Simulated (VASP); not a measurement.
Input of a VASP 6.6.1 run:

File INCAR:

```
SYSTEM = GaAs
PREC = Accurate ; ENCUT = 520
EDIFF = 1E-6 ; ISMEAR = -1
SIGMA = 0.069 ; LREAL = Auto
LASPH = .True. ; NELM = 80
ALGO = Normal ; ISIF = 2
LWAVE = .False. ; LCHARG = .True.
GGA = PS ; LELF = .True.
LVHAR = .True. ; NBANDS = 86
```

Contents of KPOINTS:

```
Automatic mesh
0
Gamma
  2 2 2
  0 0 0
```

The input POSCAR:

```
GaAs
1.0
    0.0000000000      5.3279940000      5.3279940000
    5.3279940000      0.0000000000      5.3279940000
    5.3279940000      5.3279940000      0.0000000000
Ga As
8 8
Direct
   -0.0027795639      0.0004497941      0.0016641348
   -0.0011846860     -0.0087911135      0.5028680588
   -0.0016726746      0.4984455688     -0.0002550679
    0.0012726178      0.5007835031      0.4996440499
    0.5012898851      0.0022497210      0.0009426625
    0.4974130038      0.0020044129      0.5023277992
    0.4982732713      0.5064459532     -0.0044504555
    0.4915290821      0.5087488837      0.4991030395
    0.2504637768      0.2506980113      0.2510328465
    0.2523554831      0.2475739462      0.7472338557
    0.2507754326      0.7537059914      0.2501232171
    0.2511530606      0.7478968632      0.7519396606
    0.7471166447      0.2513842921      0.2521033244
    0.7494395639      0.2533582996      0.7458817521
    0.7550211205      0.7470162316      0.2477362024
    0.7572120014      0.7426055660      0.7512500953
```

Potentials or basis: VASP PAW PBE potentials, release 64 (Ga_d, As).

Launch:

```console
$ cat potpaw_PBE.64/Ga_d/POTCAR potpaw_PBE.64/As/POTCAR > POTCAR
$ mpirun -np 1 vasp_std > vasp.out
```

(1) What does it give for the pressure?

(2) Estimate the band gap on the k mesh.

(3) Predict the largest force.

## Answers

(1) 1.2 GPa.

(2) zero (band 72 reaches 5.68 eV, above the bottom of band 73 at 5.38 eV).

(3) 0.382 eV/Å.

Caveat: the k points lie up to 0.51 Å⁻¹ apart; the PAW data sets were made with another functional, which shifts forces and pressure a little.

Cost: the PBEsol single point behind this (16 atoms in its input) took 10 min on one MPI rank of AMD EPYC 7R13 (Zen 3). The host was shared, so the time is rough.
